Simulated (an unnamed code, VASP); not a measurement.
One calculation of ZnSe, two programs

```
CELL_PARAMETERS angstrom
0.00000 2.87982 2.87982
2.87982 0.00000 2.87982
2.87982 2.87982 0.00000
ATOMIC_POSITIONS crystal
Zn 0.00000 0.00000 0.00000
Se 0.25000 0.25000 0.25000
```

Alike in both runs: task relaxation of cell and atoms; functional PBE; k mesh 10 × 10 × 10; occupations fermi-dirac, width 0.02 eV; no spin polarisation.

```csv
,VASP,unnamed code
version,VASP 6.6.1,unnamed code
potentials or method,"VASP PAW PBE potentials, release 64 (Zn, Se)","PAW with the unnamed code's default frozen-core files, scalar-relativistic"
plane-wave cutoff (eV),600,420
valence electrons in the cell,18,28
```

The unnamed code gave:

```
relaxed volume (Å³/atom)                                                      : 23.55
relaxed length of the cell vector where the two differ most in proportion (Å) : 4.054
```

Which values does VASP return?

Relaxed volume (Å³/atom): 23.64; relaxed length of the cell vector where the two differ most in proportion (Å): 4.059.

VASP's potentials hold 18 valence electrons a cell and the unnamed code's 28, so a difference there can come from the potentials and not from the codes.

Run times:

|  | VASP | unnamed code |
| --- | --- | --- |
| wall time | not given | 6.3 s |
| run on | 1 core | 3 threads |
| processor | Intel Xeon Platinum 8259CL (Skylake/Cascade Lake) | Intel Xeon Platinum 8488C (Sapphire Rapids) |
| launch command | `mpirun -np 1 vasp_std > vasp.out` | `dft run input.yaml --threads 3 --pin off --max-ram 8192MiB --backend cpu --events-out ev --progress --plain --runs-dir out` |

Each time is that of a single run on a host shared with other jobs, which can slow it. The unnamed code's time covers its whole relaxation, of 4 steps. The unnamed code was a development build. These times show the scale of the cost.
